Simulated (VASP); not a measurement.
# AlGa (F-43m) in VASP: further runs

The runs below take AlGa through single point, relaxation of cell and atoms, with PBE.

Program: VASP 6.6.1. These are calculated values, not measurements. Logs are shortened: lines on timing, memory, paths and dates and some standing lists are left out, and cuts for length are marked.

## (1) The cell of the first run

Symmetry: F-43m, No. 216, cubic system. The conventional cell has a = 5.916 Å, b = 5.916 Å, c = 5.916 Å, α = 90.00°, β = 90.00°, γ = 90.00°. Within 3.4 Å of Al (site symmetry -43m) lie 4 Ga at 2.56 Å. Ga (site symmetry -43m) has 4 Al at 2.56 Å within 3.4 Å.

The cell was generated, and may not be a known phase.

## (2) Single point, PBE

The input, INCAR:

```
SYSTEM = AlGa
PREC = Accurate
ENCUT = 500
EDIFF = 1E-6
ISMEAR = 0
SIGMA = 0.1
LREAL = .False.
LASPH = .True.
NELM = 120
ALGO = Normal
ISIF = 2
LWAVE = .False.
LCHARG = .False.
GGA = PE
NBANDS = 15
GGA_COMPAT = .False.
```

The input, KPOINTS:

```
regular mesh
0
Gamma
  16 16 16
  0 0 0
```

The input, POSCAR:

```
AlGa
1.0
    0.0000000000      2.9577500017      2.9577500017
    2.9577500017      0.0000000000      2.9577500017
    2.9577500017      2.9577500017      0.0000000000
Al Ga
1 1
Direct
    0.7500000000      0.7500000000      0.7500000000
    0.0000000000      0.0000000000      0.0000000000
```

Potentials or basis: VASP PAW PBE potentials, release 64 (Al, Ga_d).

Run with:

```sh
> cat potpaw_PBE.64/Al/POTCAR potpaw_PBE.64/Ga_d/POTCAR > POTCAR
> mpirun -np 1 vasp_std > vasp.out
```

OUTCAR:

```text
SYSTEM = AlGa
   PREC = Accurate
   ENCUT = 500
   EDIFF = 1E-6
   ISMEAR = 0
   LREAL = .False.
   LASPH = .True.
   NELM = 120
   ISIF = 2
   GGA = PE

 ion  position               nearest neighbor table
   1  0.750  0.750  0.750-   2 2.56   2 2.56   2 2.56   2 2.56
   2  0.000  0.000  0.000-   1 2.56   1 2.56   1 2.56   1 2.56

  LATTYP: Found a face centered cubic cell.
 ALAT       =     5.9155000034

  Lattice vectors:

 A1 = (   0.0000000000,   2.9577500017,   2.9577500017)
 A2 = (   2.9577500017,   0.0000000000,   2.9577500017)
 A3 = (   2.9577500017,   2.9577500017,   0.0000000000)

Analysis of symmetry for initial positions (statically):
=====================================================================
 Subroutine PRICEL returns:
 Original cell was already a primitive cell.

 Routine SETGRP: Setting up the symmetry group for a
 face centered cubic supercell.

 Subroutine GETGRP returns: Found 24 space group operations
 (whereof 24 operations were pure point group operations)
 out of a pool of 48 trial point group operations.

The static configuration has the point symmetry T_d .

Analysis of symmetry for dynamics (positions and initial velocities):
=====================================================================
 Subroutine PRICEL returns:
 Original cell was already a primitive cell.

 Routine SETGRP: Setting up the symmetry group for a
 face centered cubic supercell.

 Subroutine GETGRP returns: Found 24 space group operations
 (whereof 24 operations were pure point group operations)
 out of a pool of 48 trial point group operations.

The dynamic configuration has the point symmetry T_d .

 Subroutine INISYM returns: Found 24 space group operations
 (whereof 24 operations are pure point group operations),
 and found     1 'primitive' translations

----------------------------------------------------------------------------------------

                                     Primitive cell

  volume of cell :      51.7505

  direct lattice vectors                    reciprocal lattice vectors
     0.000000000  2.957750002  2.957750002    -0.169047418  0.169047418  0.169047418
     2.957750002  0.000000000  2.957750002     0.169047418 -0.169047418  0.169047418
     2.957750002  2.957750002  0.000000000     0.169047418  0.169047418 -0.169047418

  length of vectors
     4.182890167  4.182890167  4.182890167     0.292798716  0.292798716  0.292798716

  position of ions in fractional coordinates (direct lattice)
     0.750000000  0.750000000  0.750000000
     0.000000000  0.000000000  0.000000000

  ion indices of the primitive-cell ions
   primitive index   ion index
                 1           1
                 2           2

----------------------------------------------------------------------------------------

 KPOINTS: regular mesh

Automatic generation of k-mesh.
 Grid dimensions read from file:
 generate k-points for:   16   16   16

 Generating k-lattice:

  Cartesian coordinates                     Fractional coordinates (reciprocal lattice)
    -0.010565464  0.010565464  0.010565464     0.062500000  0.000000000  0.000000000
     0.010565464 -0.010565464  0.010565464     0.000000000  0.062500000  0.000000000
     0.010565464  0.010565464 -0.010565464     0.000000000  0.000000000  0.062500000

  Length of vectors
     0.018299920  0.018299920  0.018299920

  Shift w.r.t. Gamma in fractional coordinates (k-lattice)
     0.000000000  0.000000000  0.000000000

 Subroutine IBZKPT returns following result:
 ===========================================

 Found    145 irreducible k-points:

 Following reciprocal coordinates:
            Coordinates               Weight
  0.000000  0.000000  0.000000      1.000000
  0.062500  0.000000  0.000000      8.000000
  0.125000  0.000000  0.000000      8.000000
  0.187500  0.000000  0.000000      8.000000
  0.250000  0.000000  0.000000      8.000000
  0.312500  0.000000  0.000000      8.000000
[... 16 lines left out ...]
 -0.125000  0.062500  0.000000     24.000000
 -0.062500  0.062500  0.000000     12.000000
 [... further k-points ...]
   k-points           NKPTS =    145   k-points in BZ     NKDIM =    145   number of bands    NBANDS=     15
   number of dos      NEDOS =    301   number of ions     NIONS =      2
   total plane-waves  NPLWV =  32768
   dimension x,y,z NGX =    32 NGY =   32 NGZ =   32
   dimension x,y,z NGXF=    64 NGYF=   64 NGZF=   64
   ions per type =               1   1
   NGX,Y,Z   is equivalent  to a cutoff of  12.72, 12.72, 12.72 a.u.
   NGXF,Y,Z  is equivalent  to a cutoff of  25.44, 25.44, 25.44 a.u.
 SYSTEM =  AlGa
   PREC   = accura    normal or accurate (medium, high low for compatibility)
   ISTART =      0    job   : 0-new  1-cont  2-samecut
   ICHARG =      2    charge: 1-file 2-atom 10-const
   ISPIN  =      1    spin polarized calculation?
   LNONCOLLINEAR =      F non collinear calculations
   LSORBIT =      F    spin-orbit coupling
   LASPH  =      T    aspherical Exc in radial PAW
   ENCUT  =  500.0 eV  36.75 Ry    6.06 a.u.   7.63  7.63  7.63*2*pi/ulx,y,z
   NELM   =    120;   NELMIN=  2; NELMDL= -5     # of ELM steps
   EDIFF  = 0.1E-05   stopping-criterion for ELM
   LREAL  =      F    real-space projection
   EDIFFG = 0.1E-04   stopping-criterion for IOM
   NSW    =      0    number of steps for IOM
   IBRION =     -1    ionic relax: 0-MD 1-quasi-New 2-CG
   NFREE  =      0    steps in history (QN), initial steepest desc. (CG)
   ISIF   =      2    stress and relaxation
   ISYM   =      2    0-nonsym 1-usesym 2-fastsym
   POTIM  = 0.5000    time-step for ionic-motion
   TEBEG  =    0.0;   TEEND  =   0.0 temperature during run
   PSTRESS=    0.0 pullay stress
   NELECT =      16.0000    total number of electrons
   NUPDOWN=      -1.0000    fix difference up-down
   EMIN   =  10.00;   EMAX   =-10.00  energy-range for DOS
   EFERMI =   0.00;   METHOD = LEGACY
   ISMEAR =     0;   SIGMA  =   0.10  broadening in eV -4-tet -1-fermi 0-gaus
   EFERMI_NEDOS =   21; number of points for ismear=-14 and -15
   IALGO  =     38    algorithm
   IMIX   =      4    mixing-type and parameters
     AMIX     =   0.40;   BMIX     =  1.00
     AMIX_MAG =   1.60;   BMIX_MAG =  1.00
  volume/ion in A,a.u.               =      25.88       174.61
  Fermi-wavevector in a.u.,A,eV,Ry     =   1.106989  2.091906 16.672919  1.225425
  Thomas-Fermi vector in A             =   2.243497
   LORBIT       =      0    0 simple, 1 ext, 2 COOP (PROOUT), +10 PAW based schemes
   GGA     = PE    functional components
   LHFCALC =     F    Hartree Fock is set to
   AEXX    =    0.0000 exact exchange contribution
   IVDW    =     0    specifies the selected vdW correction
   LEPSILON=     F    determine dielectric tensor
   LRPA    =     F    only Hartree local field effects (RPA)
 non-spin polarized calculation
 Gauss-broadening in eV      SIGMA  =   0.10
  energy-cutoff  :      500.00
  volume of cell :       51.75
 maximum number of plane-waves:      1363
   NGX = 15   NGY = 15   NGZ = 15

 number of electron      16.0000011 magnetization

 Free energy of the ion-electron system (eV)
  ---------------------------------------------------
  ext. energy  EPLUGINS =         0.00000000
  ---------------------------------------------------
  free energy    TOTEN  =        -5.70482944 eV

  energy without entropy =       -5.69798923  energy(sigma->0) =       -5.70140934

 E-fermi :   2.8276     XC(G=0):  -8.7861

 val. band max:        2.8245553951   @ k =   0.3750   0.1875   0.0000
 cond. band min:       2.8598805847   @ k =   0.3750   0.1875   0.0625
 fundamental gap:      0.0353251896
 Fermi energy:         2.8276464060

 k-point     1 :       0.0000    0.0000    0.0000
  band No.  band energies     occupation
      1     -11.6694      2.00000
      2     -11.6694      2.00000
      3     -11.6694      2.00000
      4     -11.6248      2.00000
      5     -11.6248      2.00000
      6      -5.8776      2.00000
      7       5.2162      0.00000
      8       5.2162      0.00000
      9       5.2162      0.00000
     10       7.2546      0.00000
     11       7.3076      0.00000
     12       7.3076      0.00000
     13       7.3076      0.00000
     14      10.8198      0.00000
     15      12.1661      0.00000

 k-point     2 :       0.0625    0.0000    0.0000
  band No.  band energies     occupation
      1     -11.6695      2.00000
      2     -11.6690      2.00000
      3     -11.6690      2.00000
      4     -11.6248      2.00000
      5     -11.6248      2.00000
      6      -5.8328      2.00000
      7       4.6270      0.00000
      8       5.1276      0.00000
      9       5.1276      0.00000
     10       7.1983      0.00000
     11       7.4288      0.00000
     12       7.4288      0.00000
     13       7.8417      0.00000
     14      11.0541      0.00000
     15      11.9035      0.00000

 k-point     3 :       0.1250    0.0000    0.0000
  band No.  band energies     occupation
      1     -11.6698      2.00000
      2     -11.6677      2.00000
      3     -11.6677      2.00000
      4     -11.6247      2.00000
      5     -11.6247      2.00000
      6      -5.6989      2.00000
      7       3.5656      0.00000
      8       4.9185      0.00000
      9       4.9185      0.00000
     10       6.9836      0.00000
     11       7.7131      0.00000
     12       7.7131      0.00000
     13       8.8355      0.00000
     14      11.4861      0.00000
     15      11.4862      0.00000
[... 343 lines left out ...]
 k-point    23 :      -0.1250    0.0625    0.0000
  band No.  band energies     occupation
      1     -11.6702      2.00000
      2     -11.6672      2.00000
      3     -11.6661      2.00000
      4     -11.6254      2.00000
      5     -11.6241      2.00000
      6      -5.5953      2.00000
      7       3.1462      0.00001
      8       4.2741      0.00000
      9       5.0223      0.00000
     10       7.2056      0.00000
     11       7.6253      0.00000
     12       7.9037      0.00000
     13       9.3233      0.00000
     14      10.9517      0.00000
     15      11.5931      0.00000

 k-point    24 :      -0.0625    0.0625    0.0000
  band No.  band energies     occupation
      1     -11.6699      2.00000
      2     -11.6685      2.00000
      3     -11.6678      2.00000
      4     -11.6251      2.00000
      5     -11.6244      2.00000
      6      -5.7582      2.00000
      7       4.1013      0.00000
      8       4.6575      0.00000
      9       5.1593      0.00000
     10       7.3566      0.00000
     11       7.4230      0.00000
     12       7.5251      0.00000
     13       8.4861      0.00000
     14      11.3759      0.00000
     15      11.3901      0.00000

 [... further k-points ...]

------------------------ aborting loop because EDIFF is reached ----------------------------------------

  FORCE on cell =-STRESS in cart. coord.  units (eV):
  Direction    XX          YY          ZZ          XY          YZ          ZX
  --------------------------------------------------------------------------------------
  -------------------------------------------------------------------------------------
  Total        0.0111221      0.0111221      0.0111221     -0.0000000     -0.0000000     -0.0000000
  in kB        0.3443360      0.3443360      0.3443360     -0.0000000     -0.0000000     -0.0000000
  external PRESSURE =       0.3443360 kB  Pullay stress =       0.0000000 kB

 VOLUME and BASIS-vectors are now :
 -----------------------------------------------------------------------------
  energy-cutoff  :      500.00
  volume of cell :       51.75
      direct lattice vectors                 reciprocal lattice vectors
     0.000000000  2.957750002  2.957750002    -0.169047418  0.169047418  0.169047418
     2.957750002  0.000000000  2.957750002     0.169047418 -0.169047418  0.169047418
     2.957750002  2.957750002  0.000000000     0.169047418  0.169047418 -0.169047418

 POSITION                                       TOTAL-FORCE (eV/Angst)
 -----------------------------------------------------------------------------------
      4.43663      4.43663      4.43663        -0.000000     -0.000000     -0.000000
      0.00000      0.00000      0.00000         0.000000      0.000000      0.000000
 -----------------------------------------------------------------------------------
    total drift:                               -0.000000     -0.000000     -0.000000

  FREE ENERGIE OF THE ION-ELECTRON SYSTEM (eV)
  ---------------------------------------------------
  free  energy   TOTEN  =        -5.7048294449 eV

  energy  without entropy=       -5.6979892305  energy(sigma->0) =       -5.70140934
```

It took 56 s on 1 thread of Intel Xeon 8481C, shared host; peak memory 0.25 GiB.

Results:

| Quantity | Value |
| --- | --- |
| Free energy | -5.7048 eV |
| Pressure | 0.0 GPa |
| Band gap on the k mesh | zero (bands 8 and 9 overlap by 3.77 eV) |

Levels at points of the mesh, in eV from the Fermi level:
```tsv
k point	band 5	band 6	band 7	band 8	band 9	band 10	band 11	band 12
(0.00, 0.00, 0.00)	-14.45	-8.71	2.39	2.39	2.39	4.43	4.48	4.48
(0.50, 0.00, 0.00)	-14.45	-6.68	-4.17	1.19	1.19	3.23	5.09	5.09
(0.50, 0.50, 0.00)	-14.44	-5.56	-4.36	-0.44	-0.44	2.22	2.76	10.96
```

## (3) Relaxation of cell and atoms, PBE

This run uses another cell than the first one, of 25.82 Å³/atom.

The input, INCAR:

```
PREC = Accurate
ENCUT = 500
EDIFF = 1E-7
ISMEAR = 0
SIGMA = 0.1
LREAL = False
LASPH = True
NELM = 120
ALGO = Normal
ISIF = 3
LWAVE = False
LCHARG = False
GGA = PE
IBRION = 2
NSW = 100
EDIFFG = -0.01
GGA_COMPAT = False
NELMIN = 4
```

The input, KPOINTS:

```
Automatic mesh
0
Gamma
  16 16 16
```

The input, POSCAR:

```
AlGa
1.0
    0.0000000000      2.9556465083      2.9556465083
    2.9556465083      0.0000000000      2.9556465083
    2.9556465083      2.9556465083      0.0000000000
Al Ga
1 1
Direct
    0.7500000000      0.7500000000      0.7500000000
    0.0000000000      0.0000000000      0.0000000000
```

Potentials or basis: VASP PAW PBE potentials, release 64 (Al, Ga_d).

Run with:

```sh
> cat potpaw_PBE.64/Al/POTCAR potpaw_PBE.64/Ga_d/POTCAR > POTCAR
> mpirun -np 1 vasp_std > vasp.out
```

It used 120 s of CPU time on 1 thread of Intel Xeon 8481C, with other jobs on the host.

It converged, with:

- Free energy: -5.7048 eV
- Relaxed volume: 25.89 Å³/atom
- Relaxed cell: a = 4.184 Å, b = 4.184 Å, c = 4.184 Å, α = 60.00°, β = 60.00°, γ = 60.00°
- Space group after relaxing (to 0.1 Å): F-43m (No. 216)
- Energy gained by relaxing: 0.0 meV/atom
- Ionic steps: 2
- Pressure after relaxing: 0.0 GPa
- Band gap on the k mesh: zero (bands 8 and 9 overlap by 3.76 eV)

Final structure:
```
Al Ga
1.0
     0.00000    2.95846    2.95846
     2.95846    0.00000    2.95846
     2.95846    2.95846    0.00000
Al Ga
1 1
Direct
  0.75000 0.75000 0.75000
  0.00000 0.00000 0.00000
```

Levels at points of the mesh, in eV from the Fermi level:
| k point | band 4 | band 5 | band 6 | band 7 | band 8 | band 9 | band 10 | band 11 | band 12 |
| --- | --- | --- | --- | --- | --- | --- | --- | --- | --- |
| (0.00, 0.00, 0.00) | -14.45 | -14.45 | -8.70 | 2.39 | 2.39 | 2.39 | 4.42 | 4.48 | 4.48 |
| (0.50, 0.00, 0.00) | -14.45 | -14.45 | -6.67 | -4.17 | 1.19 | 1.19 | 3.23 | 5.09 | 5.09 |
| (0.50, 0.50, 0.00) | -14.46 | -14.44 | -5.56 | -4.36 | -0.43 | -0.43 | 2.22 | 2.76 | 10.96 |

The gap in the log of VASP goes by the Fermi energy; the results here count the filled bands.